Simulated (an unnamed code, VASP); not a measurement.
## V in VASP and in the unnamed code

The input INCAR:

```
SYSTEM = V
PREC = Accurate ; ENCUT = 500
EDIFF = 1E-6 ; ISMEAR = -1
SIGMA = 0.05 ; LREAL = .False.
LASPH = .True. ; NELM = 120
ALGO = Normal ; ISIF = 2
LWAVE = .False. ; LCHARG = .False.
GGA = CA ; NBANDS = 20
GGA_COMPAT = .False.
```

Contents of KPOINTS:

```
regular mesh
0
Gamma
  13 13 13
  0 0 0
```

File POSCAR:

```
V
1.0
    0.0000000000      2.1484385150      2.1484385150
    2.1484385150      0.0000000000      2.1484385150
    2.1484385150      2.1484385150      0.0000000000
V
2
Direct
   -0.1250000000     -0.1250000000     -0.1250000000
    0.1250000000      0.1250000000      0.1250000000
```

Input for the unnamed code:

```yaml
crystal:
  lattice:
    - [0.0, 2.148438515, 2.148438515]
    - [2.148438515, 0.0, 2.148438515]
    - [2.148438515, 2.148438515, 0.0]
  atoms:
    - { symbol: V, position: [-0.125, -0.125, -0.125] }
    - { symbol: V, position: [0.125, 0.125, 0.125] }
kpoints:
  mp_grid: { grid: [13, 13, 13] }
scf:
  occupations: { method: fermi_dirac, width: 0.05 }
hamiltonian:
  xc: lda
  pseudopotentials: { kind: all_electron, lapw: { basis_error: 0.001 } }
output:
  forces: true
  stress: true
  eigenvalues: true
  populations: true
```

Change from the starting cell: volume scaled by 0.6, LAPW.

Alike in both runs: task single point; functional LDA; k mesh 13 × 13 × 13; occupations fermi-dirac, width 0.05 eV; no spin polarisation.

|  | VASP | unnamed code |
| --- | --- | --- |
| version | VASP 6.6.1 | unnamed code |
| potentials or method | VASP PAW LDA potentials, release 64 (V_sv), cutoff 500 eV | all-electron LAPW, scalar-relativistic |

|  | VASP | unnamed code | unnamed code less VASP |
| --- | --- | --- | --- |
| pressure (GPa) | 146.3 | 120.6 | -25.69 |

LDA's correlation is that of Perdew and Zunger in VASP and of Perdew and Wang (1992) in the unnamed code. The pressures are high and differ by over a tenth, so treat them with care. The unnamed code ran all-electron here, and VASP with PAW potentials.

Noted on VASP's run: the cell as given lies far from equilibrium.

How long it took:

- unnamed code: 27 s of wall time on 1 thread of an Arm Neoverse V1, started by `dft run input.yaml --threads 1 --pin off --max-ram 2048MiB --backend cpu --events-out ev --progress --plain --runs-dir out`.

Each run was timed once on a host shared with other jobs, which can slow it. A run may also have computed things that aren't shown. The unnamed code was a development build. These times show the scale of the cost.
